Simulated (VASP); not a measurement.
Write the native input for VASP 6.6.1 that does the following.

```
Task                   : single point
Functional             : PBE
Potentials or basis    : VASP PAW PBE potentials, release 64 (Si, O)
Cutoff                 : 600 eV
k mesh                 : 6 × 6 × 4
Occupations            : gaussian, width 0.02 eV
Spin                   : no spin polarisation
Dipole correction      : no
Further INCAR settings : ALGO = Normal; EDIFF = 1e-06; NBANDS = 34
```

The structure of SiO2 lies in POSCAR:

```
SiO2
1.0
    4.8661642979      0.0000000000      0.0000000000
   -2.4330821489      4.2142219010      0.0000000000
    0.0000000000      0.0000000000      5.3653929690
Si O
3 6
Direct
    0.5383403812      0.0000000000      0.3333333333
    0.0000000000      0.5383403812      0.6666666667
    0.4616596188      0.4616596188      0.0000000000
    0.4077357752      0.1266656872      0.1072527883
    0.8733343128      0.2810700879      0.4405861216
    0.7189299121      0.5922642248      0.7739194549
    0.1266656872      0.4077357752      0.8927472117
    0.2810700879      0.8733343128      0.5594138784
    0.5922642248      0.7189299121      0.2260805451
```

This cell differs from its parent crystal: strained cell.

The input as run:

INCAR

```
SYSTEM = SiO2
PREC     = Accurate       ! precision mode
ENCUT    = 600            ! plane-wave cutoff, eV
EDIFF    = 1E-6           ! SCF threshold, eV
ISMEAR   = 0              ! smearing method
SIGMA    = 0.02           ! smearing width, eV
LREAL    = .False.        ! projectors in reciprocal space
LASPH    = .True.         ! aspherical terms in the spheres
NELM     = 120            ! most SCF steps
ALGO     = Normal         ! electronic algorithm
ISIF     = 2              ! what is computed and relaxed
LWAVE    = .False.        ! write WAVECAR
LCHARG   = .True.         ! write CHGCAR
GGA      = PE             ! functional
LELF     = .True.         ! ELF
LVHAR    = .True.       
NBANDS   = 34             ! bands
GGA_COMPAT= .False.
```

KPOINTS

```
Automatic mesh
0
Gamma
  6 6 4
  0 0 0
```

Potentials or basis: VASP PAW PBE potentials, release 64 (Si, O).

The run is started by

```sh
$ cat potpaw_PBE.64/Si/POTCAR potpaw_PBE.64/O/POTCAR > POTCAR
$ mpirun -np 1 vasp_std > vasp.out
```

Results of the run:

```yaml
Pressure: 3.5 GPa
Largest_force: 0.016 eV/Å
Band_gap_on_the_k_mesh: 5.93 eV (least direct gap 6.18 eV)
```

Caveat: the cell differs from its parent crystal (strained cell); the cell stands under pressure.

It took 120 s on 1 thread of Intel Xeon 8481C, with other jobs on the host, peak memory 0.29 GiB.
